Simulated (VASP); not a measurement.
A run of VASP 6.6.1:

Contents of POSCAR:

```
CaO
1.0
    0.0000000000      2.4145699774      2.4145699774
    2.4145699774      0.0000000000      2.4145699774
    2.4145699774      2.4145699774      0.0000000000
Ca O
1 1
Direct
    0.0000000000      0.0000000000      0.0000000000
    0.5000000000      0.5000000000      0.5000000000
```

INCAR.step1

```
SYSTEM = CaO
ALGO = Normal ; EDIFF = 1E-5
ENCUT = 1480 ; GGA = PE
GGA_COMPAT = .FALSE. ; ISMEAR = 0
LASPH = .TRUE. ; LCHARG = .FALSE.
LREAL = .FALSE. ; LWAVE = .TRUE.
NBANDS = 15 ; NELM = 120
PREC = Accurate ; SIGMA = 0.01
```

File INCAR.step2:

```
SYSTEM = CaO
ALGO = Normal ; EDIFF = 1E-6
ENCUT = 1480 ; GGA_COMPAT = .FALSE.
ISIF = 2 ; ISMEAR = 0
ISTART = 1 ; LASPH = .TRUE.
LCHARG = .FALSE. ; LMIXTAU = .TRUE.
LREAL = .FALSE. ; LWAVE = .FALSE.
METAGGA = R2SCAN ; NBANDS = 15
NELM = 120 ; PREC = Accurate
SIGMA = 0.01
```

Contents of KPOINTS:

```
k-points
0
G
  10 10 10
  0 0 0
```

Potentials or basis: VASP PAW PBE potentials, release 64 (Ca_sv, O_h).

Launch:

```sh
$ cat potpaw_PBE.64/Ca_sv/POTCAR potpaw_PBE.64/O_h/POTCAR > POTCAR
$ cp INCAR.step1 INCAR
$ mpirun -np 1 vasp_std > vasp.out
$ cp INCAR.step2 INCAR
$ mpirun -np 1 vasp_std > vasp.out
```

Hardware: 1 thread of AMD EPYC 9R45 96-Core Processor (Zen 5), with other jobs on the host.

Q: Estimate the wall time of this run.

A: Run time: 4.9 min on 1 thread of AMD EPYC 9R45 96-Core Processor (Zen 5) (shared host), peak memory 0.41 GiB. Counts: k points 47.
